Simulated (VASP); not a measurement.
# ZnSe (I-4m2) in VASP: G0W0 quasiparticle levels with PBEsol

Aim: the G0W0 quasiparticle levels of ZnSe with PBEsol.

Everything below comes from runs of VASP 6.6.1. Logs are shortened: lines on timing, memory, paths and dates and some standing lists are left out, and cuts for length are marked.

**1. The cell of the first run**

The structure is tetragonal, space group I-4m2 (No. 119). Conventional cell: a = 3.973 Å, b = 3.973 Å, c = 5.652 Å, α = 90.00°, β = 90.00°, γ = 90.00°. Within 3.2 Å of Zn (site symmetry -4m2) lie 4 Se at 2.44 Å. Within 3.2 Å of Se (site symmetry -4m2) lie 4 Zn at 2.44 Å.

**2. G0W0 quasiparticle levels, PBEsol**

Contents of POSCAR:

```
ZnSe
1.0
    0.0000000000      2.8090970710      2.8260349316
    2.8090970710      0.0000000000      2.8260349316
    2.8090970710      2.8090970710      0.0000000000
Zn Se
1 1
Direct
    0.0000000000      0.0000000000      0.0000000000
    0.2500000000      0.2500000000      0.2500000000
```

Contents of INCAR.step1:

```
ALGO = Normal ; EDIFF = 1E-8
ENCUT = 500 ; GGA = PS
ISMEAR = 0 ; LASPH = T
LCHARG = F ; LREAL = F
LWAVE = T ; NELM = 80
PREC = Accurate ; SIGMA = 0.01
```

Contents of INCAR.step2:

```
ALGO = Exact ; EDIFF = 1E-8
ENCUT = 500 ; GGA = PS
ISMEAR = 0 ; ISTART = 1
LASPH = T ; LCHARG = F
LOPTICS = T ; LREAL = F
LWAVE = T ; NBANDS = 253
NELM = 1 ; PREC = Accurate
SIGMA = 0.01
```

Contents of INCAR.step3:

```
ALGO = EVGW0 ; EDIFF = 1E-8
ENCUT = 500 ; ENCUTGW = 180.0
GGA = PS ; ISMEAR = 0
ISTART = 1 ; LASPH = T
LCHARG = F ; LREAL = F
LWAVE = F ; NBANDS = 253
NBANDSGW = 17 ; NELMGW = 1
NOMEGA = 96 ; OMEGAMAX = 20
PREC = Accurate ; PRECFOCK = Fast
SIGMA = 0.01
```

Contents of KPOINTS:

```
k-points
0
Gamma
  4 4 4
```

Potentials or basis: VASP PAW PBE potentials, release 64 (Zn_GW, Se_GW).

On the command line:

```bash
> cat potpaw_PBE.64/Zn_GW/POTCAR potpaw_PBE.64/Se_GW/POTCAR > POTCAR
> cp INCAR.step1 INCAR
> mpirun -np 1 vasp_std > vasp.out
> cp INCAR.step2 INCAR
> mpirun -np 1 vasp_std > vasp.out
> cp INCAR.step3 INCAR
> mpirun -np 1 vasp_std > vasp.out
```

OUTCAR:

```text
EDIFF = 1E-8
   ENCUT = 500
   ENCUTGW = 180.0
   GGA = PS
   ISMEAR = 0
   ISTART = 1
   LASPH = T
   LREAL = F
   NELMGW = 1
   PREC = Accurate
   PRECFOCK = Fast

 ion  position               nearest neighbor table
   1  0.000  0.000  0.000-   2 2.44   2 2.44   2 2.44   2 2.44
   2  0.250  0.250  0.250-   1 2.44   1 2.44   1 2.44   1 2.44

  LATTYP: Found a body centered tetragonal cell.
 ALAT       =     3.9726631758
 C/A-ratio  =     1.4227407694

  Lattice vectors:

 A1 = (  -2.8090970710,   0.0000000000,   2.8260349316)
 A2 = (   2.8090970710,   0.0000000000,   2.8260349316)
 A3 = (   0.0000000000,   2.8090970710,  -2.8260349316)

Analysis of symmetry for initial positions (statically):
=====================================================================
 Subroutine PRICEL returns:
 Original cell was already a primitive cell.

 Routine SETGRP: Setting up the symmetry group for a
 body centered tetragonal supercell.

 Subroutine GETGRP returns: Found  8 space group operations
 (whereof  8 operations were pure point group operations)
 out of a pool of 16 trial point group operations.

The static configuration has the point symmetry D_2d.

Analysis of symmetry for dynamics (positions and initial velocities):
=====================================================================
 Subroutine PRICEL returns:
 Original cell was already a primitive cell.

 Routine SETGRP: Setting up the symmetry group for a
 body centered tetragonal supercell.

 Subroutine GETGRP returns: Found  8 space group operations
 (whereof  8 operations were pure point group operations)
 out of a pool of 16 trial point group operations.

The dynamic configuration has the point symmetry D_2d.

 Subroutine INISYM returns: Found  8 space group operations
 (whereof  8 operations are pure point group operations),
 and found     1 'primitive' translations

----------------------------------------------------------------------------------------

                                     Primitive cell

  volume of cell :      44.6006

  direct lattice vectors                    reciprocal lattice vectors
     0.000000000  2.809097071  2.826034932    -0.177993137  0.177993137  0.176926334
     2.809097071  0.000000000  2.826034932     0.177993137 -0.177993137  0.176926334
     2.809097071  2.809097071  0.000000000     0.177993137  0.177993137 -0.176926334

  length of vectors
     3.984658052  3.984658052  3.972663176     0.307678471  0.307678471  0.307678471

  position of ions in fractional coordinates (direct lattice)
     0.000000000  0.000000000  0.000000000
     0.250000000  0.250000000  0.250000000

  ion indices of the primitive-cell ions
   primitive index   ion index
                 1           1
                 2           2

----------------------------------------------------------------------------------------

 KPOINTS: k-points

Automatic generation of k-mesh.
 Grid dimensions read from file:
 generate k-points for:    4    4    4

 Generating k-lattice:

  Cartesian coordinates                     Fractional coordinates (reciprocal lattice)
    -0.044498284  0.044498284  0.044231583     0.250000000  0.000000000  0.000000000
     0.044498284 -0.044498284  0.044231583     0.000000000  0.250000000  0.000000000
     0.044498284  0.044498284 -0.044231583     0.000000000  0.000000000  0.250000000

  Length of vectors
     0.076919618  0.076919618  0.076919618

  Shift w.r.t. Gamma in fractional coordinates (k-lattice)
     0.000000000  0.000000000  0.000000000

 Subroutine IBZKPT returns following result:
 ===========================================

 Found     13 irreducible k-points:

 Following reciprocal coordinates:
            Coordinates               Weight
  0.000000  0.000000  0.000000      1.000000
  0.250000 -0.000000  0.000000      8.000000
  0.500000 -0.000000  0.000000      4.000000
  0.250000  0.250000  0.000000      2.000000
  0.500000  0.250000  0.000000      8.000000
 -0.250000  0.250000  0.000000      4.000000
  0.500000  0.500000  0.000000      1.000000
  0.250000  0.000000  0.250000      4.000000
  0.500000 -0.000000  0.250000     16.000000
 -0.250000  0.000000  0.250000      8.000000
 -0.250000  0.500000  0.250000      4.000000
  0.500000  0.000000  0.500000      2.000000
 -0.250000  0.250000  0.500000      2.000000
   k-points           NKPTS =     13   k-points in BZ     NKDIM =     64   number of bands    NBANDS=    253
   number of dos      NEDOS =    301   number of ions     NIONS =      2
   total plane-waves  NPLWV =  27000
   dimension x,y,z NGX =    30 NGY =   30 NGZ =   30
   dimension x,y,z NGXF=    60 NGYF=   60 NGZF=   60
   ions per type =               1   1
   NGX,Y,Z   is equivalent  to a cutoff of  12.52, 12.52, 12.55 a.u.
   NGXF,Y,Z  is equivalent  to a cutoff of  25.03, 25.03, 25.11 a.u.
 SYSTEM =  unknown system
   PREC   = accura    normal or accurate (medium, high low for compatibility)
   ISTART =      1    job   : 0-new  1-cont  2-samecut
   ICHARG =      0    charge: 1-file 2-atom 10-const
   ISPIN  =      1    spin polarized calculation?
   LNONCOLLINEAR =      F non collinear calculations
   LSORBIT =      F    spin-orbit coupling
   LASPH  =      T    aspherical Exc in radial PAW
   ENCUT  =  500.0 eV  36.75 Ry    6.06 a.u.   7.26  7.26  7.24*2*pi/ulx,y,z
   NELM   =     60;   NELMIN=  2; NELMDL=  0     # of ELM steps
   EDIFF  = 0.1E-07   stopping-criterion for ELM
   LREAL  =      F    real-space projection
   EDIFFG = 0.1E-06   stopping-criterion for IOM
   NSW    =      0    number of steps for IOM
   IBRION =     -1    ionic relax: 0-MD 1-quasi-New 2-CG
   NFREE  =      0    steps in history (QN), initial steepest desc. (CG)
   ISIF   =      0    stress and relaxation
   ISYM   =      3    0-nonsym 1-usesym 2-fastsym
   POTIM  = 0.5000    time-step for ionic-motion
   TEBEG  =    0.0;   TEEND  =   0.0 temperature during run
   PSTRESS=    0.0 pullay stress
   NELECT =      18.0000    total number of electrons
   NUPDOWN=      -1.0000    fix difference up-down
   EMIN   =  10.00;   EMAX   =-10.00  energy-range for DOS
   EFERMI =   0.00;   METHOD = LEGACY
   ISMEAR =     0;   SIGMA  =   0.01  broadening in eV -4-tet -1-fermi 0-gaus
   EFERMI_NEDOS =   21; number of points for ismear=-14 and -15
   IALGO  =     38    algorithm
   IMIX   =      4    mixing-type and parameters
     AMIX     =   0.40;   BMIX     =  1.00
     AMIX_MAG =   1.60;   BMIX_MAG =  1.00
  volume/ion in A,a.u.               =      22.30       150.49
  Fermi-wavevector in a.u.,A,eV,Ry     =   1.209814  2.286217 19.914171  1.463650
  Thomas-Fermi vector in A             =   2.345380
   LORBIT       =      0    0 simple, 1 ext, 2 COOP (PROOUT), +10 PAW based schemes
   GGA     = PS    functional components
   LHFCALC =     T    Hartree Fock is set to
   PRECFOCK=fast      Normal, Fast or Accurate (Low or Medium for compatibility)
   ENCUT4O =  -1.0   cutoff for four orbital integrals eV
   NKREDX  =     1    reduce k-point grid by
   NKREDY  =     1    reduce k-point grid by
   NKREDZ  =     1    reduce k-point grid by
   AEXX    =    1.0000 exact exchange contribution
   HFSCREEN=    0.0000 screening length (either q_TF or 0.3 A-1)
   HFSCREENC=   0.0000 screening length for correlation (either q_TF or 0.3 A-1)
   ENCUTFOCK=  -1.0 apply spherical cutoff to Coloumb kernel
   IVDW    =     0    specifies the selected vdW correction
   LEPSILON=     F    determine dielectric tensor
   LRPA    =     F    only Hartree local field effects (RPA)
   LRPAFORCE           =     F    calculate RPA forces
   ENCUTGW             = 180.0    cutoff for response function in eV
   ENCUTGWSOFT         = 144.0    soft cutoff for Coulomb kernel in GW response function in eV
   ENCUTLF             =  -1.0    cutoff for local field effects
   NELMGW              =     1    number of iterations in solving QP/BSE equation
   NELMHF              =     1    number of iterations in the inner HF iteration
   NKREDLFX            =     1    NKREDLFY  =   1   NKREDLFZ  =   1
 non-spin polarized calculation
 Gauss-broadening in eV      SIGMA  =   0.01
  energy-cutoff  :      500.00
  volume of cell :       44.60
 maximum number of plane-waves:      1158
 NGX is ok and might be reduce to    30
   NGX = 15   NGY = 15   NGZ = 15
 maximum number of plane-waves:       259

 QP shifts <psi_nk| G(iteration)W_0 |psi_nk>: iteration 1
 for sc-GW calculations column KS-energies equals QP-energies in previous step
 and V_xc(KS)=  KS-energies - (<T + V_ion + V_H > + <T+V_H+V_ion>^1  + <V_x>^1)

 k-point   1 :       0.0000    0.0000    0.0000
  band No.  KS-energies  QP-energies   sigma(KS)   V_xc(KS)     V^pw_x(r,r')   Z            occupation Imag(sigma)

      1     -10.6652     -11.1841     -13.2060     -12.4024     -19.8568       0.6457       2.0000       1.0137
      2      -3.9081      -5.3896     -21.8682     -19.6414     -30.7383       0.6653       2.0000       0.1490
      3      -3.9052      -5.3869     -21.8736     -19.6472     -30.7483       0.6655       2.0000       0.1492
      4      -3.9052      -5.3869     -21.8736     -19.6472     -30.7483       0.6655       2.0000       0.1492
      5      -3.5182      -5.0824     -22.7967     -20.4751     -31.9763       0.6738       2.0000       0.1312
      6      -3.5182      -5.0824     -22.7967     -20.4751     -31.9763       0.6738       2.0000       0.1312
[... 9 lines left out ...]
     16      14.2547      14.4692     -10.2587     -10.5482      -5.0664       0.7408       0.0000      -0.2463
     17      15.5731      15.5874      -7.9335      -7.9528      -2.3155       0.7455       0.0000      -0.4135

 k-point   2 :       0.2500   -0.0000    0.0000
  band No.  KS-energies  QP-energies   sigma(KS)   V_xc(KS)     V^pw_x(r,r')   Z            occupation Imag(sigma)

      1     -10.2828     -10.8144     -13.4592     -12.6454     -19.9713       0.6533       2.0000       0.9838
      2      -3.8551      -5.3363     -21.8559     -19.6343     -30.7005       0.6668       2.0000       0.1496
      3      -3.8513      -5.3184     -21.6413     -19.4441     -30.3841       0.6677       2.0000       0.1518
      4      -3.8513      -5.3184     -21.6413     -19.4441     -30.3841       0.6677       2.0000       0.1518
      5      -3.5183      -5.0792     -22.7904     -20.4711     -31.9750       0.6730       2.0000       0.1321
      6      -3.5183      -5.0792     -22.7904     -20.4711     -31.9750       0.6730       2.0000       0.1321
[... 9 lines left out ...]
     16      13.2896      13.3567      -7.7213      -7.8116      -2.3521       0.7436       0.0000      -0.2604
     17      16.6641      16.8557      -8.9391      -9.1966      -2.8884       0.7443       0.0000      -0.5246

 k-point   3 :       0.5000   -0.0000    0.0000
  band No.  KS-energies  QP-energies   sigma(KS)   V_xc(KS)     V^pw_x(r,r')   Z            occupation Imag(sigma)

      1      -9.8276     -10.3641     -13.8373     -13.0284     -20.2233       0.6632       2.0000       0.9341
      2      -3.8169      -5.3123     -22.0371     -19.8004     -30.9573       0.6686       2.0000       0.1473
      3      -3.8131      -5.3074     -22.0471     -19.8124     -30.9738       0.6687       2.0000       0.1472
      4      -3.4988      -5.0580     -22.8490     -20.5310     -32.0629       0.6726       2.0000       0.1332
      5      -3.4988      -5.0580     -22.8490     -20.5310     -32.0629       0.6726       2.0000       0.1332
      6      -3.3521      -4.8839     -22.6494     -20.3758     -31.7642       0.6737       2.0000       0.1434
[... 9 lines left out ...]
     16      15.8632      16.0612      -9.9094     -10.1742      -3.9930       0.7479       0.0000      -0.4430
     17      16.9860      17.3406      -9.9826     -10.4551      -3.7572       0.7505       0.0000      -0.6264

 k-point   4 :       0.2500    0.2500    0.0000
  band No.  KS-energies  QP-energies   sigma(KS)   V_xc(KS)     V^pw_x(r,r')   Z            occupation Imag(sigma)

      1     -10.1577     -10.6913     -13.5424     -12.7273     -20.0124       0.6546       2.0000       0.9756
      2      -3.9302      -5.3479     -20.8852     -18.7614     -29.2832       0.6675       2.0000       0.1586
      3      -3.7888      -5.2882     -22.1051     -19.8648     -31.0517       0.6692       2.0000       0.1482
      4      -3.7888      -5.2882     -22.1051     -19.8648     -31.0517       0.6692       2.0000       0.1482
      5      -3.5479      -5.0959     -22.6477     -20.3427     -31.7867       0.6716       2.0000       0.1342
      6      -3.4924      -5.0565     -22.8551     -20.5318     -32.0589       0.6732       2.0000       0.1314
[... 142 lines left out ...]
      2      -3.7917      -5.2661     -21.6204     -19.4244     -30.3218       0.6714       2.0000       0.1508
      3      -3.6873      -5.2120     -22.4805     -20.2056     -31.6004       0.6703       2.0000       0.1451
      4      -3.5560      -5.0742     -22.3103     -20.0477     -31.2667       0.6710       2.0000       0.1373
      5      -3.5493      -5.0972     -22.7438     -20.4391     -31.9456       0.6716       2.0000       0.1386
      6      -3.1994      -4.7271     -22.7995     -20.5411     -31.9028       0.6764       2.0000       0.1437
[... 9 lines left out ...]
     16      16.7721      16.8781      -9.3547      -9.4977      -3.4540       0.7419       0.0000      -0.5361
     17      17.4112      17.6921     -10.0992     -10.4805      -3.9355       0.7368       0.0000      -0.5469

 k-point  12 :       0.5000    0.0000    0.5000
  band No.  KS-energies  QP-energies   sigma(KS)   V_xc(KS)     V^pw_x(r,r')   Z            occupation Imag(sigma)

      1      -9.5394     -10.0794     -14.0617     -13.2665     -20.3873       0.6791       2.0000       0.9161
      2      -3.8951      -5.2765     -20.2010     -18.1456     -28.2485       0.6721       2.0000       0.1654
      3      -3.6430      -5.1627     -22.5103     -20.2452     -31.6056       0.6709       2.0000       0.1455
      4      -3.6374      -5.1583     -22.5279     -20.2600     -31.6283       0.6706       2.0000       0.1455
      5      -3.4665      -5.0332     -22.9054     -20.5852     -32.1321       0.6753       2.0000       0.1315
      6      -3.3298      -4.8449     -22.3953     -20.1542     -31.3946       0.6761       2.0000       0.1453
[... 9 lines left out ...]
     16      17.1251      17.2736     -10.2874     -10.4852      -4.4561       0.7504       0.0000      -0.5099
     17      17.2020      17.3567     -10.3587     -10.5653      -4.5020       0.7486       0.0000      -0.5178

 k-point  13 :      -0.2500    0.2500    0.5000
  band No.  KS-energies  QP-energies   sigma(KS)   V_xc(KS)     V^pw_x(r,r')   Z            occupation Imag(sigma)

      1      -9.5341     -10.0676     -14.0762     -13.2816     -20.4093       0.6714       2.0000       0.9036
      2      -3.7892      -5.2649     -21.6274     -19.4293     -30.3314       0.6714       2.0000       0.1507
      3      -3.6914      -5.2152     -22.4660     -20.1931     -31.5801       0.6704       2.0000       0.1452
      4      -3.5590      -5.0729     -22.2461     -19.9916     -31.1698       0.6715       2.0000       0.1377
      5      -3.5493      -5.0998     -22.7786     -20.4696     -31.9969       0.6715       2.0000       0.1388
      6      -3.1973      -4.7247     -22.7974     -20.5399     -31.9008       0.6766       2.0000       0.1437
[... 9 lines left out ...]
     16      16.8161      16.9236      -9.3655      -9.5106      -3.4505       0.7409       0.0000      -0.5377
     17      17.5217      17.8022     -10.1136     -10.4934      -3.9273       0.7385       0.0000      -0.5567
```

Wall time 14 min (1 thread of Intel Xeon 8259CL, shared host); peak memory 0.72 GiB.

What came out:

```yaml
Quasiparticle_gap: 2.41 eV
Least_direct_quasiparticle_gap: 2.41 eV
Band_gap_of_the_starting_levels_on_the_mesh: 1.22 eV
Least_direct_gap_of_the_starting_levels_on_the_mesh: 1.22 eV
```

Caveat: the k points lie up to 0.48 Å⁻¹ apart; bands, screening cutoff and mesh are small and nothing is extrapolated, so the quasiparticle values aren't converged.
